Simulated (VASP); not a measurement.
System: NCH5, in a box.

```
N C H
1.0
    13.10615    0.00000    0.00000
     0.00000   13.60615    0.00000
     0.00000    0.00000   14.10615
N C H
1 1 5
Direct
  0.52341 0.48922 0.55991
  0.49341 0.49931 0.46024
  0.57832 0.53959 0.57642
  0.46290 0.50428 0.60308
  0.43417 0.44479 0.44381
  0.46399 0.57245 0.43964
  0.55931 0.48273 0.41485
```

Base run:

```yaml
Program: VASP 6.6.1
Functional: PBE
Dispersion: D4
Potentials_or_basis: VASP PAW PBE potentials, release 64 (N, C, H)
Cutoff: 520 eV
k_mesh: 1 × 1 × 1
Occupations: gaussian, width 0.005 eV
Spin: no spin polarisation
```

Its results: gap between the frontier levels 4.76 eV; largest force 0.065 eV/Å.

Q: The run is repeated on the same cell with these changes: functional from PBE to RPBE; dispersion from D4 to none. What comes out?

A: Gap between the frontier levels 4.67 eV; largest force 0.263 eV/Å.

Several settings changed at once.

Caveats: the PAW data sets were made with another functional, which shifts forces and pressure a little (at least some runs).

Wall times with 7 atoms in the input: RPBE single point, 5.1 min; PBE+D4 single point, 7.5 min. They ran on one MPI rank of Intel Xeon 8481C. Launch command: `mpirun -np 1 vasp_gam > vasp.out`. This isn't a like-for-like benchmark. The hosts were shared with other jobs, which can slow a run.
